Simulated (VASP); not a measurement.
Crystal: MgZr2O3.

```
CELL_PARAMETERS angstrom
3.00138 0.00000 0.00000
0.00000 3.00138 0.00000
0.00000 0.00000 10.47743
ATOMIC_POSITIONS crystal
Mg 0.50000 0.50000 0.15158
Zr 0.00000 0.00000 0.02411
Zr 0.50000 0.50000 0.49128
O 0.00000 0.00000 0.65145
O 0.00000 0.00000 0.32937
O 0.50000 0.50000 0.85221
```

The cell was generated, and may not be a known phase.

| Item | Value |
| --- | --- |
| Program | VASP 6.6.1 |
| Task | relaxation of cell and atoms |
| Functional | PBE |
| Potentials or basis | VASP PAW PBE potentials, release 64 (Mg, Zr_sv, O) |
| Cutoff | 600 eV |
| k mesh | 4 × 4 × 1 |
| Occupations | gaussian, width 0.15 eV |
| Spin | no spin polarisation |

At the start: pressure -6.0 GPa; volume 15.73 Å³/atom.

Q: Where does the relaxation end?

A: Over 29 steps the energy falls by 1986.2 meV/atom and the volume is 13.06 Å³/atom (-17.0 %); space group P4mm (No. 99, to 0.1 Å) before and after.

The path:
```tsv
step	energy change (eV)	largest force (eV/Å)	pressure (GPa)	volume (Å³)
1	0.0000	10.5523	-6.02	94.38
2	-8.9667	5.6411	-13.38	85.69
3	-9.5998	3.1659	-9.34	82.19
4	-9.8504	3.7688	32.42	70.10
5	-10.8010	2.0786	7.35	75.38
6	-11.2522	1.2679	-1.16	80.44
7	-11.2523	1.2736	-1.23	80.49
8	-11.4190	1.4497	-1.64	80.15
9	-11.6084	1.6200	-1.94	79.15
10	-11.6268	1.1124	-2.08	79.42
11	-11.6690	0.5642	4.75	76.64
12	-11.6817	0.5203	2.38	77.52
13	-11.7373	0.6651	-0.15	78.57
14	-11.7434	0.8554	-1.26	79.09
15	-11.8083	0.7943	-1.53	78.78
16	-11.8574	0.9666	0.72	77.78
17	-11.8748	0.5737	-1.29	78.35
18	-11.8903	0.3263	-0.60	78.07
19	-11.8904	0.3246	-0.69	78.10
20	-11.9023	0.2100	0.67	77.23
21	-11.9025	0.2145	0.50	77.33
22	-11.9071	0.1634	-0.26	77.73
23	-11.9081	0.2537	-0.78	78.01
24	-11.9104	0.2310	-0.56	77.99
25	-11.9142	0.1691	0.14	77.94
26	-11.9144	0.1544	0.32	77.92
27	-11.9155	0.1091	0.23	78.04
28	-11.9166	0.0862	0.03	78.31
29	-11.9170	0.0574	-0.04	78.37
```

Final structure:
```
CELL_PARAMETERS angstrom
2.94561 0.00000 0.00000
0.00000 2.94561 0.00000
0.00000 0.00000 9.03201
ATOMIC_POSITIONS crystal
Mg 0.50000 0.50000 0.18135
Zr 0.00000 0.00000 0.90159
Zr 0.50000 0.50000 0.53566
O 0.00000 0.00000 0.65125
O 0.00000 0.00000 0.39125
O 0.50000 0.50000 0.83890
```

Caveat: the k points lie up to 0.70 Å⁻¹ apart in the final cell, too coarse for converged energies and pressures of a metal; the volume moved by over 15 % at a fixed basis, so the end points are rough; the relaxation stopped at a loose force limit of 0.08 eV/Å, so its end isn't a converged minimum.

Timing: the PBE cell relaxation behind this (6 atoms in its input) took 16 min (wall time) on one MPI rank of Intel Xeon 8259CL. Command: `mpirun -np 1 vasp_std > vasp.out`. The host was shared with other jobs.
